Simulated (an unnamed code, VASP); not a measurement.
**Si: VASP beside the unnamed code**

```
Si
1.0
     2.77836    0.00000    0.00000
    -1.38918    2.40613    0.00000
     0.00000    0.00000    9.22917
Si
4
Cartesian
  -1.3892 2.4061 0.0000
  -1.3892 2.4061 4.6146
  0.0000 1.6041 2.3073
  1.3892 0.8020 6.9219
```

Alike in both runs: task single point; functional r2SCAN; k mesh 15 × 15 × 4; occupations fermi-dirac, width 0.1 eV; no spin polarisation.

|  | VASP | unnamed code |
| --- | --- | --- |
| version | VASP 6.6.1 | unnamed code |
| potentials or method | VASP PAW PBE potentials, release 64 (Si) | plane waves (500 eV) with PAW, scalar-relativistic |
| plane-wave cutoff (eV) | 520 | 500 |
| valence electrons in the cell | 16 | 16 |

The unnamed code gave:

* pressure (GPa): -7.7
* traceless stress, the component that is largest in VASP (GPa): 1.59

Task: Estimate VASP's values.

Result: Pressure (GPa): -7.6; traceless stress, the component that is largest in VASP (GPa): 1.60.

VASP's potentials were made for PBE, not for r2SCAN.

Time and hardware:

- unnamed code: 17 s of wall time on 1 thread of an Intel Xeon Platinum 8259CL (Skylake/Cascade Lake), started by `dft run input.yaml --threads 1 --pin off --max-ram 3584MiB --backend cpu --events-out ev --progress --plain --runs-dir out`.

Each run was timed once on a shared host, so it is rough. A time includes anything else that the run computed. The unnamed code was a development build.
